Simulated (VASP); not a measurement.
# Bi2H3 (R-3m) in VASP: further runs

Runs on Bi2H3. Level: PBE. Tasks: single point.

Everything below comes from runs of VASP 6.6.1. Logs are shortened: lines on timing, memory, paths and dates and some standing lists are left out, and cuts for length are marked.

### Step 1. The cell of the first run

Symmetry: R-3m, No. 166, trigonal system. Conventional cell: a = 3.839 Å, b = 3.839 Å, c = 18.783 Å, α = 90.00°, β = 90.00°, γ = 120.00°. Within 2.9 Å of Bi (site symmetry 3m) lie 6 H at 2.22 to 2.71 Å. H (site symmetry -3m) has 6 Bi at 2.71 Å and 6 H at 2.82 Å within 3.6 Å. Within 2.9 Å of H (site symmetry 3m) lie 3 Bi at 2.22 Å and 3 H at 2.82 Å.

### Step 2. Single point, PBE

The input, INCAR:

```
SYSTEM = Bi2H3
  ALGO = Normal
  EDIFF = 1E-6
  ENCUT = 520
  GGA = PE
  ISIF = 2
  ISMEAR = 0
  LASPH = .TRUE.
  LCHARG = .FALSE.
  LREAL = .FALSE.
  LWAVE = .FALSE.
  NBANDS = 24
  NELM = 100
  PREC = Accurate
  SIGMA = 0.1
```

The input, KPOINTS:

```
k-points
0
G
  6 6 6
  0 0 0
```

The input, POSCAR:

```
Bi2H3
1.0
    1.9193516307      1.1081381806      6.2608525445
   -1.9193516307      1.1081381806      6.2608525445
    0.0000000000     -2.2162763613      6.2608525445
Bi H
2 3
Direct
    0.4162947928      0.4162947928      0.4162947928
    0.5837052072      0.5837052072      0.5837052072
    0.0000000000      0.0000000000      0.0000000000
    0.2405017329      0.2405017329      0.2405017329
    0.7594982671      0.7594982671      0.7594982671
```

Potentials or basis: VASP PAW PBE potentials, release 64 (Bi_d, H).

Started as:

```console
$ cat potpaw_PBE.64/Bi_d/POTCAR potpaw_PBE.64/H/POTCAR > POTCAR
$ mpirun -np 1 vasp_std > vasp.out
```

OUTCAR:

```text
SYSTEM = Bi2H3
   EDIFF = 1E-6
   ENCUT = 520
   GGA = PE
   ISIF = 2
   ISMEAR = 0
   LASPH = .TRUE.
   LREAL = .FALSE.
   NELM = 100
   PREC = Accurate

 ion  position               nearest neighbor table
   1  0.416  0.416  0.416-   5 2.22   5 2.22   5 2.22   2 3.14   2 3.82   2 3.82   2 3.82
   2  0.584  0.584  0.584-   4 2.22   4 2.22   4 2.22   1 3.14   1 3.82   1 3.82   1 3.82
   3  0.000  0.000  0.000-
   4  0.241  0.241  0.241-   2 2.22   2 2.22   2 2.22
   5  0.759  0.759  0.759-   1 2.22   1 2.22   1 2.22

  LATTYP: Found a trigonal (rhomboedric) cell.
 ALAT       =     6.6415476731
 COS(alpha) =     0.8329676855

  Lattice vectors:

 A1 = (   1.9193516307,   1.1081381806,   6.2608525445)
 A2 = (  -1.9193516307,   1.1081381806,   6.2608525445)
 A3 = (   0.0000000000,  -2.2162763613,   6.2608525445)

Analysis of symmetry for initial positions (statically):
=====================================================================
 Subroutine PRICEL returns:
 Original cell was already a primitive cell.

 Routine SETGRP: Setting up the symmetry group for a
 trigonal (rhombohedral) supercell.

 Subroutine GETGRP returns: Found 12 space group operations
 (whereof 12 operations were pure point group operations)
 out of a pool of 12 trial point group operations.

The static configuration has the point symmetry D_3d.

Analysis of symmetry for dynamics (positions and initial velocities):
=====================================================================
 Subroutine PRICEL returns:
 Original cell was already a primitive cell.

 Routine SETGRP: Setting up the symmetry group for a
 trigonal (rhombohedral) supercell.

 Subroutine GETGRP returns: Found 12 space group operations
 (whereof 12 operations were pure point group operations)
 out of a pool of 12 trial point group operations.

The dynamic configuration has the point symmetry D_3d.

 Subroutine INISYM returns: Found 12 space group operations
 (whereof 12 operations are pure point group operations),
 and found     1 'primitive' translations

----------------------------------------------------------------------------------------

[... 95 lines left out ...]
   LASPH  =      T    aspherical Exc in radial PAW
   ENCUT  =  520.0 eV  38.22 Ry    6.18 a.u.  12.35 12.35 12.35*2*pi/ulx,y,z
   NELM   =    100;   NELMIN=  2; NELMDL= -5     # of ELM steps
   EDIFF  = 0.1E-05   stopping-criterion for ELM
   LREAL  =      F    real-space projection
   EDIFFG = 0.1E-04   stopping-criterion for IOM
   NSW    =      0    number of steps for IOM
   IBRION =     -1    ionic relax: 0-MD 1-quasi-New 2-CG
   NFREE  =      0    steps in history (QN), initial steepest desc. (CG)
   ISIF   =      2    stress and relaxation
   ISYM   =      2    0-nonsym 1-usesym 2-fastsym
   POTIM  = 0.5000    time-step for ionic-motion
   TEBEG  =    0.0;   TEEND  =   0.0 temperature during run
   PSTRESS=    0.0 pullay stress
   NELECT =      33.0000    total number of electrons
   NUPDOWN=      -1.0000    fix difference up-down
   EMIN   =  10.00;   EMAX   =-10.00  energy-range for DOS
   EFERMI =   0.00;   METHOD = LEGACY
   ISMEAR =     0;   SIGMA  =   0.10  broadening in eV -4-tet -1-fermi 0-gaus
   EFERMI_NEDOS =   21; number of points for ismear=-14 and -15
   IALGO  =     38    algorithm
   IMIX   =      4    mixing-type and parameters
     AMIX     =   0.40;   BMIX     =  1.00
     AMIX_MAG =   1.60;   BMIX_MAG =  1.00
  volume/ion in A,a.u.               =      15.98       107.83
  Fermi-wavevector in a.u.,A,eV,Ry     =   1.219182  2.303919 20.223752  1.486404
  Thomas-Fermi vector in A             =   2.354443
   LORBIT       =      0    0 simple, 1 ext, 2 COOP (PROOUT), +10 PAW based schemes
   GGA     = PE    functional components
   LHFCALC =     F    Hartree Fock is set to
   AEXX    =    0.0000 exact exchange contribution
   IVDW    =     0    specifies the selected vdW correction
   LEPSILON=     F    determine dielectric tensor
   LRPA    =     F    only Hartree local field effects (RPA)
 non-spin polarized calculation
 Gauss-broadening in eV      SIGMA  =   0.10
  energy-cutoff  :      520.00
  volume of cell :       79.90
 maximum number of plane-waves:      2166
 NGX is ok and might be reduce to    50

 number of electron      33.0000004 magnetization

 Free energy of the ion-electron system (eV)
  ---------------------------------------------------
  ext. energy  EPLUGINS =         0.00000000
  ---------------------------------------------------
  free energy    TOTEN  =       -14.90661144 eV

  energy without entropy =      -14.89888473  energy(sigma->0) =      -14.90274808

 E-fermi :   6.0335     XC(G=0):  -9.7496

 val. band max:        6.0169839081   @ k =  -0.1667   0.1667   0.0000
 cond. band min:       6.0796254150   @ k =  -0.3333   0.3333   0.3333
 fundamental gap:      0.0626415068
 Fermi energy:         6.0335010822

 k-point     1 :       0.0000    0.0000    0.0000
  band No.  band energies     occupation
      1     -17.1947      2.00000
      2     -17.1430      2.00000
      3     -17.1430      2.00000
      4     -17.1368      2.00000
      5     -17.1368      2.00000
      6     -17.0789      2.00000
[... 637 lines left out ...]
     23      13.8825      0.00000
     24      15.2732      0.00000

 [... further k-points ...]

------------------------ aborting loop because EDIFF is reached ----------------------------------------

  FORCE on cell =-STRESS in cart. coord.  units (eV):
  Direction    XX          YY          ZZ          XY          YZ          ZX
  --------------------------------------------------------------------------------------
  -------------------------------------------------------------------------------------
  Total        0.0300905      0.0300905     -0.0441420      0.0000000      0.0000000      0.0000000
  in kB        0.6034012      0.6034012     -0.8851761      0.0000000      0.0000000      0.0000000
  external PRESSURE =       0.1072088 kB  Pullay stress =       0.0000000 kB

 VOLUME and BASIS-vectors are now :
 -----------------------------------------------------------------------------
  energy-cutoff  :      520.00
  volume of cell :       79.90
      direct lattice vectors                 reciprocal lattice vectors
     1.919351631  1.108138181  6.260852544     0.260504637  0.150402422  0.053240885
    -1.919351631  1.108138181  6.260852544    -0.260504637  0.150402422  0.053240885
     0.000000000 -2.216276361  6.260852544     0.000000000 -0.300804845  0.053240885

 POSITION                                       TOTAL-FORCE (eV/Angst)
 -----------------------------------------------------------------------------------
      0.00000     -0.00000      7.81908         0.000000      0.000000     -0.006341
      0.00000     -0.00000     10.96348         0.000000     -0.000000      0.006341
      0.00000      0.00000      0.00000         0.000000      0.000000     -0.000000
      0.00000     -0.00000      4.51724         0.000000      0.000000     -0.003252
      0.00000     -0.00000     14.26532         0.000000     -0.000000      0.003252
 -----------------------------------------------------------------------------------
    total drift:                               -0.000000     -0.000000     -0.000000

  FREE ENERGIE OF THE ION-ELECTRON SYSTEM (eV)
  ---------------------------------------------------
  free  energy   TOTEN  =       -14.9066114393 eV

  energy  without entropy=      -14.8988847293  energy(sigma->0) =      -14.90274808
```

OSZICAR:

```text
N       E                     dE             d eps       ncg     rms          rms(c)
DAV:   1     0.314885091152E+03    0.31489E+03   -0.16471E+04  1536   0.154E+03
DAV:   2     0.117789698045E+02   -0.30311E+03   -0.29412E+03  1592   0.434E+02
DAV:   3    -0.146771250878E+02   -0.26456E+02   -0.26071E+02  1928   0.137E+02
DAV:   4    -0.155528309323E+02   -0.87571E+00   -0.87507E+00  1896   0.276E+01
DAV:   5    -0.155858550928E+02   -0.33024E-01   -0.33023E-01  2336   0.483E+00    0.418E+00
DAV:   6    -0.149810695188E+02    0.60479E+00   -0.38270E-01  2000   0.522E+00    0.171E+00
DAV:   7    -0.149055200213E+02    0.75549E-01   -0.34312E-01  1984   0.295E+00    0.501E-01
DAV:   8    -0.149107913231E+02   -0.52713E-02   -0.55178E-02  1904   0.200E+00    0.353E-01
DAV:   9    -0.149061401312E+02    0.46512E-02   -0.59350E-03  1888   0.643E-01    0.137E-01
DAV:  10    -0.149066237103E+02   -0.48358E-03   -0.22698E-03  1968   0.254E-01    0.529E-02
DAV:  11    -0.149066142368E+02    0.94735E-05   -0.19279E-04  1872   0.843E-02    0.123E-02
DAV:  12    -0.149066118697E+02    0.23671E-05   -0.23156E-05  1872   0.347E-02    0.599E-03
DAV:  13    -0.149066114393E+02    0.43037E-06   -0.44831E-06  1720   0.208E-02
   1 F= -.14906611E+02 E0= -.14902748E+02  d E =-.772671E-02
```

stdout:

```text
POSCAR found type information on POSCAR BiH
 POSCAR found :  2 types and       5 ions
 scaLAPACK will be used
 LDA part: xc-table for (Slater+PW92), standard interpolation
 POSCAR, INCAR and KPOINTS ok, starting setup
 FFT: planning ... GRIDC
 FFT: planning ... GRID_SOFT
 FFT: planning ... GRID
 WAVECAR not read
 entering main loop
```

Run time: 3.4 min. Hardware: 1 thread of Intel Xeon Platinum 8175M at 2.50GHz (Skylake/Cascade Lake), shared host; peak memory 0.36 GiB.

Results:

* Free energy: -14.9066 eV
* Pressure: 0.0 GPa
* Largest force: 0.006 eV/Å
* Band gap on the k mesh: zero (an odd number of electrons rules out a gap without spin polarisation)

Forces on the atoms (eV/Å):
```
Bi   0.000  0.000 -0.006
Bi   0.000  0.000  0.006
H    0.000  0.000  0.000
H    0.000  0.000 -0.003
H    0.000  0.000  0.003
```

Stress tensor (GPa, compression positive):
```
 0.06  0.00  0.00
 0.00  0.06  0.00
 0.00  0.00 -0.09
```

Caveat: spin-orbit coupling is left out, which moves the levels of the heavy elements; an odd number of electrons without spin polarisation forces a metal; a magnetic or distorted state may lie lower.

### Step 3. Single point, PBE

This run uses another cell than the first one, of 16.17 Å³/atom.

The input, INCAR:

```
SYSTEM = Bi2H3
PREC     = Accurate       ! precision mode
ENCUT    = 520            ! plane-wave cutoff, eV
EDIFF    = 1E-6           ! SCF threshold, eV
ISMEAR   = 0              ! smearing method
SIGMA    = 0.1            ! smearing width, eV
LREAL    = .FALSE.        ! projectors in reciprocal space
LASPH    = .TRUE.         ! aspherical terms in the spheres
NELM     = 100            ! most SCF steps
ALGO     = Normal         ! electronic algorithm
ISIF     = 2              ! what is computed and relaxed
LWAVE    = .FALSE.        ! write WAVECAR
LCHARG   = .FALSE.        ! write CHGCAR
GGA      = PE             ! functional
NBANDS   = 24             ! bands
```

The input, KPOINTS:

```
Automatic mesh
0
G
  6 6 6
  0 0 0
```

The input, POSCAR:

```
Bi2H3
1.0
    1.7140707996      0.9896192375      7.9455876282
   -1.7140707996      0.9896192375      7.9455876282
    0.0000000000     -1.9792384751      7.9455876282
Bi H
2 3
Direct
    0.4000000000      0.4000000000      0.4000000000
    0.6000000000      0.6000000000      0.6000000000
    0.0000000000      0.0000000000      0.0000000000
    0.2095000000      0.2095000000      0.2095000000
    0.7905000000      0.7905000000      0.7905000000
```

Potentials or basis: VASP PAW PBE potentials, release 64 (Bi_d, H).

Started as:

```console
$ cat potpaw_PBE.64/Bi_d/POTCAR potpaw_PBE.64/H/POTCAR > POTCAR
$ mpirun -np 1 vasp_std > vasp.out
```

OUTCAR:

```text
SYSTEM = Bi2H3
   PREC = Accurate
   ENCUT = 520
   EDIFF = 1E-6
   ISMEAR = 0
   LREAL = .FALSE.
   LASPH = .TRUE.
   NELM = 100
   ISIF = 2
   GGA = PE

 ion  position               nearest neighbor table
   1  0.400  0.400  0.400-   5 2.40   5 2.40   5 2.40   2 3.74   2 3.74   2 3.74
   2  0.600  0.600  0.600-   4 2.40   4 2.40   4 2.40   1 3.74   1 3.74   1 3.74
   3  0.000  0.000  0.000-
   4  0.209  0.209  0.209-   2 2.40   2 2.40   2 2.40
   5  0.791  0.791  0.791-   1 2.40   1 2.40   1 2.40

  LATTYP: Found a trigonal (rhomboedric) cell.
 ALAT       =     8.1883910324
 COS(alpha) =     0.9123624232

  Lattice vectors:

 A1 = (   1.7140707996,   0.9896192375,   7.9455876282)
 A2 = (  -1.7140707996,   0.9896192375,   7.9455876282)
 A3 = (   0.0000000000,  -1.9792384751,   7.9455876282)

Analysis of symmetry for initial positions (statically):
=====================================================================
 Subroutine PRICEL returns:
 Original cell was already a primitive cell.

 Routine SETGRP: Setting up the symmetry group for a
[... 176 lines left out ...]

 val. band max:        5.8753208583   @ k =  -0.3333   0.3333   0.1667
 cond. band min:       6.0738853727   @ k =   0.5000   0.1667   0.0000
 fundamental gap:      0.1985645143
 Fermi energy:         5.8771432341

 k-point     1 :       0.0000    0.0000    0.0000
  band No.  band energies     occupation
      1     -17.4165      2.00000
      2     -17.4157      2.00000
      3     -17.4157      2.00000
      4     -17.4144      2.00000
      5     -17.4144      2.00000
      6     -17.4026      2.00000
[... 637 lines left out ...]
     23      14.1401      0.00000
     24      14.4066      0.00000

 [... further k-points ...]

------------------------ aborting loop because EDIFF is reached ----------------------------------------

  FORCE on cell =-STRESS in cart. coord.  units (eV):
  Direction    XX          YY          ZZ          XY          YZ          ZX
  --------------------------------------------------------------------------------------
  -------------------------------------------------------------------------------------
  Total        2.1804494      2.1804494     -1.8119891      0.0000000      0.0000000      0.0000000
  in kB       43.1998699     43.1998699    -35.8997973      0.0000000      0.0000000      0.0000000
  external PRESSURE =      16.8333142 kB  Pullay stress =       0.0000000 kB

 VOLUME and BASIS-vectors are now :
 -----------------------------------------------------------------------------
  energy-cutoff  :      520.00
  volume of cell :       80.87
      direct lattice vectors                 reciprocal lattice vectors
     1.714070800  0.989619238  7.945587628     0.291703237  0.168414942  0.041952005
    -1.714070800  0.989619238  7.945587628    -0.291703237  0.168414942  0.041952005
     0.000000000 -1.979238475  7.945587628     0.000000000 -0.336829884  0.041952005

 POSITION                                       TOTAL-FORCE (eV/Angst)
 -----------------------------------------------------------------------------------
      0.00000     -0.00000      9.53471         0.000000     -0.000000      0.520044
      0.00000     -0.00000     14.30206         0.000000      0.000000     -0.520044
      0.00000      0.00000      0.00000         0.000000      0.000000      0.000000
      0.00000     -0.00000      4.99380         0.000000     -0.000000      0.504929
      0.00000     -0.00000     18.84296         0.000000      0.000000     -0.504929
 -----------------------------------------------------------------------------------
    total drift:                                0.000000     -0.000000     -0.000000

  FREE ENERGIE OF THE ION-ELECTRON SYSTEM (eV)
  ---------------------------------------------------
  free  energy   TOTEN  =       -14.0344643252 eV

  energy  without entropy=      -14.0271819098  energy(sigma->0) =      -14.03082312
```

stdout:

```text
POSCAR found type information on POSCAR BiH
 POSCAR found :  2 types and       5 ions
 scaLAPACK will be used
 LDA part: xc-table for (Slater+PW92), standard interpolation
 POSCAR, INCAR and KPOINTS ok, starting setup
 FFT: planning ... GRIDC
 FFT: planning ... GRID_SOFT
 FFT: planning ... GRID
 WAVECAR not read
 entering main loop
```

Run time: 5 min. Hardware: 1 thread of Intel Xeon Platinum 8175M at 2.50GHz (Skylake/Cascade Lake), shared host; peak memory 0.54 GiB.

Results:

```yaml
Free_energy: -14.0345 eV
Pressure: 1.7 GPa
Largest_force: 0.520 eV/Å
Band_gap_on_the_k_mesh: zero (an odd number of electrons rules out a gap without spin polarisation)
```

Forces in eV/Å, atoms in the order of the input:
```
Bi   0.000  0.000  0.520
Bi   0.000  0.000 -0.520
H    0.000  0.000  0.000
H    0.000  0.000  0.505
H    0.000  0.000 -0.505
```

Levels at points of the mesh, in eV from the Fermi level:
| k point | band 12 | band 13 | band 14 | band 15 | band 16 | band 17 | band 18 | band 19 | band 20 | band 21 |
| --- | --- | --- | --- | --- | --- | --- | --- | --- | --- | --- |
| (0.00, 0.00, 0.00) | -12.60 | -6.89 | -2.55 | -0.75 | 4.05 | 4.44 | 4.44 | 4.66 | 4.82 | 4.82 |
| (0.50, 0.00, 0.00) | -10.22 | -6.78 | -5.26 | -2.75 | -2.47 | 0.49 | 1.14 | 1.78 | 2.16 | 2.58 |
| (0.50, 0.50, 0.00) | -10.28 | -6.69 | -5.58 | -2.19 | -2.06 | -0.45 | 1.07 | 1.15 | 2.28 | 3.09 |
| (0.50, 0.50, 0.50) | -12.72 | -6.22 | -4.24 | 0.85 | 4.08 | 4.37 | 4.37 | 4.42 | 4.90 | 4.90 |

Caveat: the stress differs along the axes, from -4 to 4 GPa; spin-orbit coupling is left out, which moves the levels of the heavy elements; an odd number of electrons without spin polarisation forces a metal; a magnetic or distorted state may lie lower.

(Continued in part 2 of 2.)

The gap in the log of VASP goes by the Fermi energy; the results here count the filled bands.